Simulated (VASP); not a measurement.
Mg3PN:

```
P N Mg
1.0
     4.07749    0.00000    0.00000
     0.00000    4.07749    0.00000
     0.00000    0.00000    4.07749
P N Mg
1 1 3
Direct
  0.00000 0.00000 0.00000
  0.50000 0.50000 0.50000
  0.50000 0.50000 0.00000
  0.50000 0.00000 0.50000
  0.00000 0.50000 0.50000
```

```yaml
Program: VASP 6.6.1
Task: relaxation of cell and atoms
Functional: PBE
Potentials_or_basis: VASP PAW PBE potentials, release 64 (P, N, Mg)
Cutoff: 600 eV
k_mesh: 6 × 6 × 6
Occupations: fermi-dirac, width 0.02 eV
Spin: no spin polarisation
```

At the start: pressure 7.9 GPa; volume 13.56 Å³/atom.

Task: How do energy, volume and symmetry change on relaxing?

Result: Over 3 steps the energy falls by 23.9 meV/atom and the volume is 14.59 Å³/atom (+7.6 %); space group Pm-3m (No. 221, to 0.1 Å) before and after.

The path:
```csv
step,energy change (eV),largest force (eV/Å),pressure (GPa),volume (Å³)
1,0.0000,0.0000,7.89,67.79
2,-0.1093,0.0000,-1.94,74.56
3,-0.1193,0.0000,0.02,72.93
```

Final structure:
```
CELL_PARAMETERS angstrom
4.17801 0.00000 0.00000
0.00000 4.17801 0.00000
0.00000 0.00000 4.17801
ATOMIC_POSITIONS crystal
P 0.00000 0.00000 0.00000
N 0.50000 0.50000 0.50000
Mg 0.50000 0.50000 0.00000
Mg 0.50000 0.00000 0.50000
Mg 0.00000 0.50000 0.50000
```

The PBE cell relaxation behind this (5 atoms in its input) took 59 s on one MPI rank of Intel Xeon 8481C. Command: `mpirun -np 1 vasp_std > vasp.out`. The host was shared with other jobs, which can slow a run.
